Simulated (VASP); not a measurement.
# As in VASP: single point with PBE+D3(BJ)

Aim: the single point of As with PBE+D3(BJ).

All numbers are computed with VASP 6.6.1; they aren't measurements. Logs are shortened: lines on timing, memory, paths and dates and some standing lists are left out, and cuts for length are marked.

## 1. The cell of the first run

The cell holds a slab with vacuum, 2 atoms: a = 3.648 Å, b = 3.648 Å, c = 22.500 Å, α = 90.00°, β = 90.00°, γ = 120.00°.

## 2. Single point, PBE+D3(BJ)

INCAR

```
ALGO = Normal
DIPOL = 0.5 0.5 0.624
EDIFF = 1E-6
ENCUT = 400
GGA = PE
GGA_COMPAT = False
IDIPOL = 3
ISIF = 2
ISMEAR = 0
IVDW = 12
LASPH = True
LCHARG = False
LDIPOL = True
LREAL = False
LWAVE = False
NBANDS = 12
NELM = 120
NELMDL = -8
PREC = Accurate
SIGMA = 0.04
```

KPOINTS

```
k-points
0
Gamma
  12 12 1
```

POSCAR

```
As
1.0
    3.6484476559      0.0000000000      0.0000000000
   -1.8242238279      3.1596483544      0.0000000000
    0.0000000000      0.0000000000     22.5000000000
As
2
Direct
    0.3333333333      0.6666666667      0.5932218346
    0.0000000000      0.0000000000      0.6541010827
```

Potentials or basis: VASP PAW PBE potentials, release 64 (As).

Started as:

```sh
cat potpaw_PBE.64/As/POTCAR > POTCAR
mpirun -np 1 vasp_std > vasp.out
```

OUTCAR:

```text
EDIFF = 1E-6
   ENCUT = 400
   GGA = PE
   ISIF = 2
   ISMEAR = 0
   IVDW = 12
   LASPH = True
   LREAL = False
   NELM = 120
   NELMDL = -8
   PREC = Accurate
 IVDW          = 12

 ion  position               nearest neighbor table
   1  0.333  0.667  0.593-   2 2.51   2 2.51   2 2.51
   2  0.000  0.000  0.654-   1 2.51   1 2.51   1 2.51

  LATTYP: Found a hexagonal cell.
 ALAT       =     3.6484476559
 C/A-ratio  =     6.1670063879

  Lattice vectors:

 A1 = (   3.6484476559,   0.0000000000,   0.0000000000)
 A2 = (  -1.8242238279,   3.1596483544,   0.0000000000)
 A3 = (   0.0000000000,   0.0000000000,  22.5000000000)

Analysis of symmetry for initial positions (statically):
=====================================================================
 Subroutine PRICEL returns:
 Original cell was already a primitive cell.

 Routine SETGRP: Setting up the symmetry group for a
 hexagonal supercell.

 Subroutine GETGRP returns: Found 12 space group operations
 (whereof  6 operations were pure point group operations)
 out of a pool of 24 trial point group operations.

The static configuration has the point symmetry C_3v.
 The point group associated with its full space group is D_3d.

Analysis of symmetry for dynamics (positions and initial velocities):
=====================================================================
 Subroutine PRICEL returns:
 Original cell was already a primitive cell.

 Routine SETGRP: Setting up the symmetry group for a
 hexagonal supercell.

 Subroutine GETGRP returns: Found 12 space group operations
 (whereof  6 operations were pure point group operations)
 out of a pool of 24 trial point group operations.

The dynamic configuration has the point symmetry C_3v.
 The point group associated with its full space group is D_3d.

 Subroutine INISYM returns: Found 12 space group operations
 (whereof  6 operations are pure point group operations),
 and found     1 'primitive' translations

----------------------------------------------------------------------------------------

                                     Primitive cell

  volume of cell :     259.3758

  direct lattice vectors                    reciprocal lattice vectors
     3.648447656  0.000000000  0.000000000     0.274089173  0.158245458  0.000000000
    -1.824223828  3.159648354  0.000000000     0.000000000  0.316490915  0.000000000
     0.000000000  0.000000000 22.500000000     0.000000000  0.000000000  0.044444444

  length of vectors
     3.648447656  3.648447656 22.500000000     0.316490915  0.316490915  0.044444444

  position of ions in fractional coordinates (direct lattice)
     0.333333333  0.666666667  0.593221835
     0.000000000  0.000000000  0.654101083

  ion indices of the primitive-cell ions
   primitive index   ion index
                 1           1
                 2           2

----------------------------------------------------------------------------------------

 KPOINTS: k-points

Automatic generation of k-mesh.
 Grid dimensions read from file:
 generate k-points for:   12   12    1

 Generating k-lattice:

  Cartesian coordinates                     Fractional coordinates (reciprocal lattice)
     0.022840764  0.013187121  0.000000000     0.083333333  0.000000000  0.000000000
     0.000000000  0.026374243  0.000000000     0.000000000  0.083333333  0.000000000
     0.000000000  0.000000000  0.044444444     0.000000000  0.000000000  1.000000000

  Length of vectors
     0.026374243  0.026374243  0.044444444

  Shift w.r.t. Gamma in fractional coordinates (k-lattice)
     0.000000000  0.000000000  0.000000000

 Subroutine IBZKPT returns following result:
 ===========================================

 Found     19 irreducible k-points:

 Following reciprocal coordinates:
            Coordinates               Weight
  0.000000  0.000000  0.000000      1.000000
  0.083333  0.000000  0.000000      6.000000
  0.166667  0.000000  0.000000      6.000000
  0.250000  0.000000  0.000000      6.000000
  0.333333  0.000000  0.000000      6.000000
  0.416667  0.000000  0.000000      6.000000
[... 11 lines left out ...]
  0.333333  0.250000  0.000000     12.000000
  0.333333  0.333333  0.000000      2.000000
   k-points           NKPTS =     19   k-points in BZ     NKDIM =     19   number of bands    NBANDS=     12
   number of dos      NEDOS =    301   number of ions     NIONS =      2
   total plane-waves  NPLWV =  86400
   dimension x,y,z NGX =    24 NGY =   24 NGZ =  150
   dimension x,y,z NGXF=    48 NGYF=   48 NGZF=  300
   ions per type =               2
   NGX,Y,Z   is equivalent  to a cutoff of  10.94, 10.94, 11.08 a.u.
   NGXF,Y,Z  is equivalent  to a cutoff of  21.87, 21.87, 22.17 a.u.
 SYSTEM =  unknown system
   PREC   = accura    normal or accurate (medium, high low for compatibility)
   ISTART =      0    job   : 0-new  1-cont  2-samecut
   ICHARG =      2    charge: 1-file 2-atom 10-const
   ISPIN  =      1    spin polarized calculation?
   LNONCOLLINEAR =      F non collinear calculations
   LSORBIT =      F    spin-orbit coupling
   LASPH  =      T    aspherical Exc in radial PAW
   ENCUT  =  400.0 eV  29.40 Ry    5.42 a.u.   5.95  5.95 36.69*2*pi/ulx,y,z
   NELM   =    120;   NELMIN=  2; NELMDL= -8     # of ELM steps
   EDIFF  = 0.1E-05   stopping-criterion for ELM
   LREAL  =      F    real-space projection
   EDIFFG = 0.1E-04   stopping-criterion for IOM
   NSW    =      0    number of steps for IOM
   IBRION =     -1    ionic relax: 0-MD 1-quasi-New 2-CG
   NFREE  =      0    steps in history (QN), initial steepest desc. (CG)
   ISIF   =      2    stress and relaxation
   ISYM   =      2    0-nonsym 1-usesym 2-fastsym
   POTIM  = 0.5000    time-step for ionic-motion
   TEBEG  =    0.0;   TEEND  =   0.0 temperature during run
   PSTRESS=    0.0 pullay stress
   NELECT =      10.0000    total number of electrons
   NUPDOWN=      -1.0000    fix difference up-down
   EMIN   =  10.00;   EMAX   =-10.00  energy-range for DOS
   EFERMI =   0.00;   METHOD = LEGACY
   ISMEAR =     0;   SIGMA  =   0.04  broadening in eV -4-tet -1-fermi 0-gaus
   EFERMI_NEDOS =   21; number of points for ismear=-14 and -15
   IALGO  =     38    algorithm
   IMIX   =      4    mixing-type and parameters
     AMIX     =   0.40;   BMIX     =  1.00
     AMIX_MAG =   1.60;   BMIX_MAG =  1.00
  volume/ion in A,a.u.               =     129.69       875.18
  Fermi-wavevector in a.u.,A,eV,Ry     =   0.553051  1.045114  4.161549  0.305865
  Thomas-Fermi vector in A             =   1.585756
   LORBIT       =      0    0 simple, 1 ext, 2 COOP (PROOUT), +10 PAW based schemes
   GGA     = PE    functional components
   LHFCALC =     F    Hartree Fock is set to
   AEXX    =    0.0000 exact exchange contribution
   IVDW    =    12    specifies the selected vdW correction
   LEPSILON=     F    determine dielectric tensor
   LRPA    =     F    only Hartree local field effects (RPA)
 non-spin polarized calculation
 Gauss-broadening in eV      SIGMA  =   0.04
  energy-cutoff  :      400.00
  volume of cell :      259.38
 maximum number of plane-waves:      4751
 NGX is ok and might be reduce to    24

 number of electron      10.0000000 magnetization

 dipolmoment           0.000000      0.000000     -0.000000 electrons x Angstroem

 number of electron       9.9999996 magnetization

 dipolmoment           0.000000      0.000000      0.000000 electrons x Angstroem

 Free energy of the ion-electron system (eV)
  ---------------------------------------------------
  ext. energy  EPLUGINS =         0.00000000
  ---------------------------------------------------
  free energy    TOTEN  =        -9.32646886 eV

  energy without entropy =       -9.32646886  energy(sigma->0) =       -9.32646886

 E-fermi :  -3.7548     XC(G=0):  -2.3017

 val. band max:       -3.9392578421   @ k =   0.0000   0.0000   0.0000
 cond. band min:      -2.1569943795   @ k =   0.3333   0.0000   0.0000
 fundamental gap:      1.7822634626
 Fermi energy:        -3.7548201534

 k-point     1 :       0.0000    0.0000    0.0000
  band No.  band energies     occupation
      1     -17.1379      2.00000
      2     -10.8219      2.00000
      3      -4.1562      2.00000
      4      -3.9393      2.00000
      5      -3.9393      2.00000
      6      -2.0916      0.00000
      7      -0.3947      0.00000
      8      -0.3947      0.00000
      9       1.1285      0.00000
     10       1.3515      0.00000
     11       1.9453      0.00000
     12       2.3883      0.00000

 k-point     2 :       0.0833    0.0000    0.0000
  band No.  band energies     occupation
      1     -17.0488      2.00000
      2     -10.8206      2.00000
      3      -4.7983      2.00000
      4      -4.1344      2.00000
      5      -4.1183      2.00000
      6      -1.4408      0.00000
      7      -0.5123      0.00000
      8      -0.1860      0.00000
      9       1.2472      0.00000
     10       1.4587      0.00000
     11       2.0490      0.00000
     12       2.4946      0.00000

 k-point     3 :       0.1667    0.0000    0.0000
  band No.  band energies     occupation
      1     -16.7840      2.00000
      2     -10.8666      2.00000
      3      -6.0380      2.00000
      4      -4.5705      2.00000
      5      -4.0454      2.00000
      6      -1.6154      0.00000
      7       0.1329      0.00000
      8       0.2382      0.00000
      9       1.5593      0.00000
     10       1.7772      0.00000
     11       2.3472      0.00000
     12       2.7997      0.00000
[... 211 lines left out ...]
 k-point    18 :       0.3333    0.2500    0.0000
  band No.  band energies     occupation
      1     -14.3247      2.00000
      2     -13.1333      2.00000
      3      -7.8625      2.00000
      4      -6.1435      2.00000
      5      -5.2502      2.00000
      6      -1.4008      0.00000
      7       0.3659      0.00000
      8       0.8523      0.00000
      9       3.8571      0.00000
     10       4.5434      0.00000
     11       4.7495      0.00000
     12       5.1184      0.00000

 k-point    19 :       0.3333    0.3333    0.0000
  band No.  band energies     occupation
      1     -13.7171      2.00000
      2     -13.7171      2.00000
      3      -8.0822      2.00000
      4      -5.6801      2.00000
      5      -5.6801      2.00000
      6      -1.6294      0.00000
      7       0.8213      0.00000
      8       0.8213      0.00000
      9       4.2805      0.00000
     10       4.9339      0.00000
     11       4.9340      0.00000
     12       5.7473      0.00000

------------------------ aborting loop because EDIFF is reached ----------------------------------------

 vacuum level on the upper side and lower side of the slab       (xc-potential included)        -0.008        -0.008

 Edisp (eV)   -0.40607

 E8    (eV) :    -0.1844

  FORCE on cell =-STRESS in cart. coord.  units (eV):
  Direction    XX          YY          ZZ          XY          YZ          ZX
  --------------------------------------------------------------------------------------
  -------------------------------------------------------------------------------------
  Total      -0.80230    -0.80230     0.23592    -0.00000     0.00000    -0.00000
  in kB      -4.95586    -4.95586     1.45731    -0.00000     0.00000    -0.00000
  external pressure =       -2.82 kB  Pullay stress =        0.00 kB

 VOLUME and BASIS-vectors are now :
 -----------------------------------------------------------------------------
  energy-cutoff  :      400.00
  volume of cell :      259.38
      direct lattice vectors                 reciprocal lattice vectors
     3.648447656  0.000000000  0.000000000     0.274089173  0.158245458  0.000000000
    -1.824223828  3.159648354  0.000000000     0.000000000  0.316490915  0.000000000
     0.000000000  0.000000000 22.500000000     0.000000000  0.000000000  0.044444444

 POSITION                                       TOTAL-FORCE (eV/Angst)
 -----------------------------------------------------------------------------------
     -0.00000      2.10643     13.34749         0.000000     -0.000000     -0.178134
      0.00000      0.00000     14.71727        -0.000000      0.000000      0.178134
 -----------------------------------------------------------------------------------
    total drift:                                0.000000     -0.000000      0.000004

  FREE ENERGIE OF THE ION-ELECTRON SYSTEM (eV)
  ---------------------------------------------------
  free  energy   TOTEN  =        -9.7325400713 eV

  energy  without entropy=       -9.7325400713  energy(sigma->0) =       -9.73254007

 vacuum level on the upper side and lower side of the slab         1.626         1.626
```

Wall time 58 s (1 thread of Intel Xeon 8481C, shared host); peak memory 0.28 GiB.

What came out:

```yaml
Free_energy: -9.7325 eV
Largest_force: 0.178 eV/Å
Band_gap_on_the_k_mesh: 1.78 eV (least direct gap 1.85 eV)
Dispersion_energy_per_atom: -0.203 eV
```

Forces in eV/Å, atoms in the order of the input:
```
As   0.000  0.000 -0.178
As   0.000  0.000  0.178
```

Levels at points of the mesh, in eV from the valence-band top:
```
           k point  band 3  band 4  band 5  band 6  band 7  band 8
(0.00, 0.00, 0.00)   -0.22    0.00    0.00    1.85    3.54    3.54
(0.50, 0.00, 0.00)   -3.14   -1.80   -1.30    2.06    3.44    4.67
```
